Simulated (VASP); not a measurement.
# ZrO2 (Fm-3m) in VASP: a series of runs

Runs on ZrO2. Level: LDA. Tasks: relaxation of cell and atoms.

All numbers are computed with VASP 6.6.1; they aren't measurements. Logs are shortened: lines on timing, memory, paths and dates and some standing lists are left out, and cuts for length are marked.

### 1 The cell of the first run

Symmetry: Fm-3m, No. 225, cubic system. The conventional cell has a = 5.090 Å, b = 5.090 Å, c = 5.090 Å, α = 90.00°, β = 90.00°, γ = 90.00°. Zr (site symmetry m-3m) has 8 O at 2.20 Å within 2.9 Å. O (site symmetry -43m) has 4 Zr at 2.20 Å and 6 O at 2.55 Å within 2.9 Å.

### 2 Relaxation of cell and atoms, LDA

File INCAR:

```
SYSTEM = ZrO2
PREC     = Accurate       ! precision mode
ENCUT    = 600            ! plane-wave cutoff, eV
EDIFF    = 1E-7           ! SCF threshold, eV
ISMEAR   = 0              ! smearing method
SIGMA    = 0.1            ! smearing width, eV
LREAL    = .False.        ! projectors in reciprocal space
LASPH    = .True.         ! aspherical terms in the spheres
NELM     = 120            ! most SCF steps
ALGO     = Normal         ! electronic algorithm
ISIF     = 3              ! what is computed and relaxed
LWAVE    = .False.        ! write WAVECAR
LCHARG   = .False.        ! write CHGCAR
IBRION   = 2              ! ionic algorithm
NSW      = 100            ! ionic steps
EDIFFG   = -0.05          ! ionic threshold
GGA_COMPAT= .False.      
NELMIN   = 4
```

File KPOINTS:

```
Automatic mesh
0
Gamma
  6 6 6
  0 0 0
```

File POSCAR:

```
ZrO2
1.0
    0.0000000000      2.5450727100      2.5450727100
    2.5450727100      0.0000000000      2.5450727100
    2.5450727100      2.5450727100      0.0000000000
Zr O
1 2
Direct
    0.0000000000      0.0000000000      0.0000000000
    0.2500000000      0.2500000000      0.2500000000
    0.7500000000      0.7500000000      0.7500000000
```

Potentials or basis: VASP PAW LDA potentials, release 64 (Zr_sv, O).

Started as:

```console
$ cat potpaw_LDA.64/Zr_sv/POTCAR potpaw_LDA.64/O/POTCAR > POTCAR
$ mpirun -np 1 vasp_std > vasp.out
```

OUTCAR:

```text
SYSTEM = ZrO2
   PREC = Accurate
   ENCUT = 600
   EDIFF = 1E-7
   ISMEAR = 0
   LREAL = .False.
   LASPH = .True.
   NELM = 120
   ISIF = 3
   IBRION = 2
   NSW = 100
   EDIFFG = -0.05
   NELMIN = 4

 ion  position               nearest neighbor table
   1  0.000  0.000  0.000-   3 2.20   3 2.20   3 2.20   2 2.20   3 2.20   2 2.20   2 2.20   2 2.20

   2  0.250  0.250  0.250-   1 2.20   1 2.20   1 2.20   1 2.20
   3  0.750  0.750  0.750-   1 2.20   1 2.20   1 2.20   1 2.20

  LATTYP: Found a face centered cubic cell.
 ALAT       =     5.0901454200

  Lattice vectors:

 A1 = (   0.0000000000,   2.5450727100,   2.5450727100)
 A2 = (   2.5450727100,   0.0000000000,   2.5450727100)
 A3 = (   2.5450727100,   2.5450727100,   0.0000000000)

Analysis of symmetry for initial positions (statically):
=====================================================================
 Subroutine PRICEL returns:
 Original cell was already a primitive cell.

 Routine SETGRP: Setting up the symmetry group for a
 face centered cubic supercell.

 Subroutine GETGRP returns: Found 48 space group operations
 (whereof 48 operations were pure point group operations)
 out of a pool of 48 trial point group operations.

The static configuration has the point symmetry O_h .

Analysis of symmetry for dynamics (positions and initial velocities):
=====================================================================
 Subroutine PRICEL returns:
 Original cell was already a primitive cell.

 Routine SETGRP: Setting up the symmetry group for a
 face centered cubic supercell.

 Subroutine GETGRP returns: Found 48 space group operations
 (whereof 48 operations were pure point group operations)
 out of a pool of 48 trial point group operations.

The dynamic configuration has the point symmetry O_h .

 Subroutine INISYM returns: Found 48 space group operations
 (whereof 48 operations are pure point group operations),
 and found     1 'primitive' translations

----------------------------------------------------------------------------------------

                                     Primitive cell

  volume of cell :      32.9709

  direct lattice vectors                    reciprocal lattice vectors
     0.000000000  2.545072710  2.545072710    -0.196458041  0.196458041  0.196458041
     2.545072710  0.000000000  2.545072710     0.196458041 -0.196458041  0.196458041
     2.545072710  2.545072710  0.000000000     0.196458041  0.196458041 -0.196458041

  length of vectors
     3.599276344  3.599276344  3.599276344     0.340275309  0.340275309  0.340275309

  position of ions in fractional coordinates (direct lattice)
     0.000000000  0.000000000  0.000000000
     0.250000000  0.250000000  0.250000000
     0.750000000  0.750000000  0.750000000

  ion indices of the primitive-cell ions
   primitive index   ion index
                 1           1
                 2           2
                 3           3

----------------------------------------------------------------------------------------

 KPOINTS: Automatic mesh

Automatic generation of k-mesh.
 Grid dimensions read from file:
 generate k-points for:    6    6    6

 Generating k-lattice:

  Cartesian coordinates                     Fractional coordinates (reciprocal lattice)
    -0.032743007  0.032743007  0.032743007     0.166666667  0.000000000  0.000000000
     0.032743007 -0.032743007  0.032743007     0.000000000  0.166666667  0.000000000
     0.032743007  0.032743007 -0.032743007     0.000000000  0.000000000  0.166666667

  Length of vectors
     0.056712552  0.056712552  0.056712552

  Shift w.r.t. Gamma in fractional coordinates (k-lattice)
     0.000000000  0.000000000  0.000000000

 Subroutine IBZKPT returns following result:
 ===========================================

 Found     16 irreducible k-points:

 Following reciprocal coordinates:
            Coordinates               Weight
  0.000000  0.000000  0.000000      1.000000
  0.166667  0.000000  0.000000      8.000000
  0.333333  0.000000  0.000000      8.000000
  0.500000  0.000000  0.000000      4.000000
  0.166667  0.166667  0.000000      6.000000
  0.333333  0.166667  0.000000     24.000000
[... 8 lines left out ...]
 -0.333333  0.333333  0.166667     24.000000
 -0.333333  0.500000  0.166667     12.000000
   k-points           NKPTS =     16   k-points in BZ     NKDIM =     16   number of bands    NBANDS=     16
   number of dos      NEDOS =    301   number of ions     NIONS =      3
   total plane-waves  NPLWV =  27000
   dimension x,y,z NGX =    30 NGY =   30 NGZ =   30
   dimension x,y,z NGXF=    60 NGYF=   60 NGZF=   60
   ions per type =               1   2
   NGX,Y,Z   is equivalent  to a cutoff of  13.86, 13.86, 13.86 a.u.
   NGXF,Y,Z  is equivalent  to a cutoff of  27.71, 27.71, 27.71 a.u.
 SYSTEM =  ZrO2
   PREC   = accura    normal or accurate (medium, high low for compatibility)
   ISTART =      0    job   : 0-new  1-cont  2-samecut
   ICHARG =      2    charge: 1-file 2-atom 10-const
   ISPIN  =      1    spin polarized calculation?
   LNONCOLLINEAR =      F non collinear calculations
   LSORBIT =      F    spin-orbit coupling
   LASPH  =      T    aspherical Exc in radial PAW
   ENCUT  =  600.0 eV  44.10 Ry    6.64 a.u.   7.19  7.19  7.19*2*pi/ulx,y,z
   NELM   =    120;   NELMIN=  4; NELMDL= -5     # of ELM steps
   EDIFF  = 0.1E-06   stopping-criterion for ELM
   LREAL  =      F    real-space projection
   EDIFFG = -.5E-01   stopping-criterion for IOM
   NSW    =    100    number of steps for IOM
   IBRION =      2    ionic relax: 0-MD 1-quasi-New 2-CG
   NFREE  =      1    steps in history (QN), initial steepest desc. (CG)
   ISIF   =      3    stress and relaxation
   ISYM   =      2    0-nonsym 1-usesym 2-fastsym
   POTIM  = 0.5000    time-step for ionic-motion
   TEBEG  =    0.0;   TEEND  =   0.0 temperature during run
   PSTRESS=    0.0 pullay stress
   NELECT =      24.0000    total number of electrons
   NUPDOWN=      -1.0000    fix difference up-down
   EMIN   =  10.00;   EMAX   =-10.00  energy-range for DOS
   EFERMI =   0.00;   METHOD = LEGACY
   ISMEAR =     0;   SIGMA  =   0.10  broadening in eV -4-tet -1-fermi 0-gaus
   EFERMI_NEDOS =   21; number of points for ismear=-14 and -15
   IALGO  =     38    algorithm
   IMIX   =      4    mixing-type and parameters
     AMIX     =   0.40;   BMIX     =  1.00
     AMIX_MAG =   1.60;   BMIX_MAG =  1.00
  volume/ion in A,a.u.               =      10.99        74.17
  Fermi-wavevector in a.u.,A,eV,Ry     =   1.472657  2.782919 29.507224  2.168720
  Thomas-Fermi vector in A             =   2.587645
   LORBIT       =      0    0 simple, 1 ext, 2 COOP (PROOUT), +10 PAW based schemes
   GGA     = CA    functional components
   LHFCALC =     F    Hartree Fock is set to
   AEXX    =    0.0000 exact exchange contribution
   IVDW    =     0    specifies the selected vdW correction
   LEPSILON=     F    determine dielectric tensor
   LRPA    =     F    only Hartree local field effects (RPA)
 conjugate gradient relaxation of ions
 non-spin polarized calculation
 Gauss-broadening in eV      SIGMA  =   0.10
  energy-cutoff  :      600.00
  volume of cell :       32.97
 maximum number of plane-waves:      1113
 NGX is ok and might be reduce to    30
   NGX = 15   NGY = 15   NGZ = 15

--------------------------------------- Ionic step        1  -------------------------------------------

 number of electron      23.9999995 magnetization

 Free energy of the ion-electron system (eV)
  ---------------------------------------------------
  ext. energy  EPLUGINS =         0.00000000
  ---------------------------------------------------
  free energy    TOTEN  =       -31.34283500 eV

  energy without entropy =      -31.34283500  energy(sigma->0) =      -31.34283500

------------------------ aborting loop because EDIFF is reached ----------------------------------------

  FORCE on cell =-STRESS in cart. coord.  units (eV):
  Direction    XX          YY          ZZ          XY          YZ          ZX
  --------------------------------------------------------------------------------------
  -------------------------------------------------------------------------------------
  Total       -1.8498663     -1.8498663     -1.8498663     -0.0000000     -0.0000000      0.0000000
  in kB      -89.8918565    -89.8918565    -89.8918565     -0.0000000     -0.0000000      0.0000000
  external PRESSURE =     -89.8918565 kB  Pullay stress =       0.0000000 kB

 VOLUME and BASIS-vectors are now :
 -----------------------------------------------------------------------------
  energy-cutoff  :      600.00
  volume of cell :       32.97
      direct lattice vectors                 reciprocal lattice vectors
     0.000000000  2.545072710  2.545072710    -0.196458041  0.196458041  0.196458041
     2.545072710  0.000000000  2.545072710     0.196458041 -0.196458041  0.196458041
     2.545072710  2.545072710  0.000000000     0.196458041  0.196458041 -0.196458041

 POSITION                                       TOTAL-FORCE (eV/Angst)
 -----------------------------------------------------------------------------------
      0.00000      0.00000      0.00000        -0.000000     -0.000000     -0.000000
      1.27254      1.27254      1.27254        -0.000000      0.000000      0.000000
      3.81761      3.81761      3.81761         0.000000     -0.000000      0.000000
 -----------------------------------------------------------------------------------
    total drift:                                0.000000     -0.000000      0.000000

  FREE ENERGIE OF THE ION-ELECTRON SYSTEM (eV)
  ---------------------------------------------------
  free  energy   TOTEN  =       -31.3428349991 eV
[... 17 lines left out ...]
 VOLUME and BASIS-vectors are now :
 -----------------------------------------------------------------------------
  energy-cutoff  :      600.00
  volume of cell :       30.12
      direct lattice vectors                 reciprocal lattice vectors
     0.000000000  2.469363193  2.469363193    -0.202481353  0.202481353  0.202481353
     2.469363193 -0.000000000  2.469363193     0.202481353 -0.202481353  0.202481353
     2.469363193  2.469363193  0.000000000     0.202481353  0.202481353 -0.202481353

 POSITION                                       TOTAL-FORCE (eV/Angst)
 -----------------------------------------------------------------------------------
      2.46936      4.93873      2.46936        -0.000000     -0.000000     -0.000000
      1.23468      1.23468      1.23468         0.000000      0.000000      0.000000
      3.70404      3.70404      3.70404        -0.000000     -0.000000     -0.000000
 -----------------------------------------------------------------------------------
    total drift:                               -0.000000     -0.000000      0.000000

  FREE ENERGIE OF THE ION-ELECTRON SYSTEM (eV)
  ---------------------------------------------------
  free  energy   TOTEN  =       -31.2925790940 eV

  energy  without entropy=      -31.2925790940  energy(sigma->0) =      -31.29257909

--------------------------------------- Ionic step        3  -------------------------------------------

 number of electron      23.9999999 magnetization

 Free energy of the ion-electron system (eV)
  ---------------------------------------------------
  ext. energy  EPLUGINS =         0.00000000
  ---------------------------------------------------
  free energy    TOTEN  =       -31.37637017 eV

  energy without entropy =      -31.37637017  energy(sigma->0) =      -31.37637017

 E-fermi :   7.8478     XC(G=0): -12.4621

 val. band max:        7.3479519850   @ k =   0.5000   0.5000   0.0000
 cond. band min:      10.6714804231   @ k =   0.0000   0.0000   0.0000
 fundamental gap:      3.3235284381
 Fermi energy:         7.8478400669

 k-point     1 :       0.0000    0.0000    0.0000
  band No.  band energies     occupation
      1     -40.2277      2.00000
      2     -18.2184      2.00000
      3     -18.2184      2.00000
      4     -18.2184      2.00000
      5     -10.7472      2.00000
      6      -7.9442      2.00000
[... 8 lines left out ...]
     15      13.9987      0.00000
     16      17.1716      0.00000

 k-point     2 :       0.1667    0.0000    0.0000
  band No.  band energies     occupation
      1     -40.2130      2.00000
      2     -18.4469      2.00000
      3     -18.2397      2.00000
      4     -18.2397      2.00000
      5     -10.3337      2.00000
      6      -8.2344      2.00000
[... 8 lines left out ...]
     15      14.6089      0.00000
     16      16.4123      0.00000
[... 277 lines left out ...]
 VOLUME and BASIS-vectors are now :
 -----------------------------------------------------------------------------
  energy-cutoff  :      600.00
  volume of cell :       31.83
      direct lattice vectors                 reciprocal lattice vectors
     0.000000000  2.515304309  2.515304309    -0.198783105  0.198783105  0.198783105
     2.515304309 -0.000000000  2.515304309     0.198783105 -0.198783105  0.198783105
     2.515304309  2.515304309  0.000000000     0.198783105  0.198783105 -0.198783105

 POSITION                                       TOTAL-FORCE (eV/Angst)
 -----------------------------------------------------------------------------------
      0.00000     -0.00000      0.00000         0.000000     -0.000000     -0.000000
      1.25765      1.25765      1.25765         0.000000      0.000000     -0.000000
      3.77296      3.77296      3.77296        -0.000000     -0.000000      0.000000
 -----------------------------------------------------------------------------------
    total drift:                                0.000000     -0.000000      0.000000

  FREE ENERGIE OF THE ION-ELECTRON SYSTEM (eV)
  ---------------------------------------------------
  free  energy   TOTEN  =       -31.3763701659 eV

  energy  without entropy=      -31.3763701659  energy(sigma->0) =      -31.37637017

 reached required accuracy - stopping structural energy minimisation
```

Run time: 48 s. Hardware: 1 thread of Intel Xeon 8259CL, shared host; peak memory 0.16 GiB.

What came out:

```yaml
Free_energy: -31.3764 eV
Relaxed_volume: 10.61 Å³/atom
Relaxed_cell: a = 3.557 Å, b = 3.557 Å, c = 3.557 Å, α = 60.00°, β = 60.00°, γ = 60.00°
Space_group_after_relaxing_to_0.1_Å: Fm-3m (No. 225)
Energy_gained_by_relaxing: 11.2 meV/atom
Ionic_steps: 3
Pressure_after_relaxing: -0.2 GPa
Band_gap_on_the_k_mesh: 3.32 eV (least direct gap 3.78 eV)
```

Step by step:
```tsv
step	energy change (eV)	largest force (eV/Å)	pressure (GPa)	volume (Å³)
1	0.0000	0.0000	-8.99	32.97
2	0.0503	0.0000	16.62	30.12
3	-0.0335	0.0000	-0.16	31.83
```

Final structure:
```cif
data_structure
_symmetry_space_group_name_H-M 'P 1'
_symmetry_Int_Tables_number 1
_cell_length_a 3.5572
_cell_length_b 3.5572
_cell_length_c 3.5572
_cell_angle_alpha 60.000
_cell_angle_beta 60.000
_cell_angle_gamma 60.000
_cell_volume 31.83
loop_
_atom_site_label
_atom_site_type_symbol
_atom_site_fract_x
_atom_site_fract_y
_atom_site_fract_z
_atom_site_occupancy
Zr1 Zr 0.00000 0.00000 0.00000 1
O1 O 0.25000 0.25000 0.25000 1
O2 O 0.75000 0.75000 0.75000 1
```

Levels at points of the mesh, in eV from the valence-band top:
| k point | band 8 | band 9 | band 10 | band 11 | band 12 | band 13 | band 14 | band 15 | band 16 |
| --- | --- | --- | --- | --- | --- | --- | --- | --- | --- |
| (0.00, 0.00, 0.00) | -5.49 | -5.49 | -0.55 | -0.55 | -0.55 | 3.32 | 3.32 | 6.65 | 9.82 |
| (0.50, 0.00, 0.00) | -4.45 | -2.63 | -2.53 | -1.68 | -1.68 | 4.03 | 4.03 | 6.45 | 8.86 |
| (0.50, 0.50, 0.00) | -3.23 | -3.23 | -1.57 | -1.57 | 0.00 | 3.78 | 4.84 | 6.19 | 7.59 |

### 3 Relaxation of cell and atoms, LDA

This run uses another cell than the first one, of 10.60 Å³/atom.

File INCAR:

```
SYSTEM = ZrO2
PREC = Accurate
ENCUT = 600
EDIFF = 1E-7
ISMEAR = 0
SIGMA = 0.02
LREAL = .FALSE.
LASPH = .TRUE.
NELM = 120
ALGO = Normal
ISIF = 3
LWAVE = .FALSE.
LCHARG = .FALSE.
GGA = CA
IBRION = 2
NSW = 100
EDIFFG = -0.002
GGA_COMPAT = .FALSE.
NELMIN = 4
```

File KPOINTS:

```
Automatic mesh
0
G
  8 8 8
  0 0 0
```

File POSCAR:

```
ZrO2
1.0
    0.0000000000      2.5142764160      2.5142764160
    2.5142764160      0.0000000000      2.5142764160
    2.5142764160      2.5142764160      0.0000000000
Zr O
1 2
Direct
    0.0000000000      0.0000000000      0.0000000000
    0.2500000000      0.2500000000      0.2500000000
    0.7500000000      0.7500000000      0.7500000000
```

Potentials or basis: VASP PAW LDA potentials, release 64 (Zr_sv, O).

Started as:

```console
$ cat potpaw_LDA.64/Zr_sv/POTCAR potpaw_LDA.64/O/POTCAR > POTCAR
$ mpirun -np 1 vasp_std > vasp.out
```

Wall time 69 s (1 thread of Intel Xeon 8259CL, shared host); peak memory 0.15 GiB.

Results (log left out):

| Item | Value |
| --- | --- |
| Free energy | -31.3725 eV |
| Relaxed volume | 10.60 Å³/atom |
| Relaxed cell | a = 3.557 Å, b = 3.557 Å, c = 3.557 Å, α = 60.00°, β = 60.00°, γ = 60.00° |
| Space group after relaxing (to 0.1 Å) | Fm-3m (No. 225) |
| Energy gained by relaxing | 0.0 meV/atom |
| Ionic steps | 3 |
| Pressure after relaxing | 0.0 GPa |
| Band gap on the k mesh | 3.32 eV (least direct gap 3.78 eV) |

Final structure:
```
Zr O
1.0
     0.00000    2.51497    2.51497
     2.51497    0.00000    2.51497
     2.51497    2.51497    0.00000
Zr O
1 2
Direct
  0.00000 0.00000 0.00000
  0.25000 0.25000 0.25000
  0.75000 0.75000 0.75000
```

Levels at points of the mesh, in eV from the valence-band top:
| k point | band 10 | band 11 | band 12 | band 13 | band 14 | band 15 |
| --- | --- | --- | --- | --- | --- | --- |
| (0.00, 0.00, 0.00) | -0.55 | -0.55 | -0.55 | 3.32 | 3.32 | 6.65 |
| (0.50, 0.00, 0.00) | -2.53 | -1.68 | -1.68 | 4.03 | 4.03 | 6.45 |
| (0.50, 0.50, 0.00) | -1.57 | -1.57 | 0.00 | 3.78 | 4.84 | 6.19 |

A k mesh can miss the band edges.
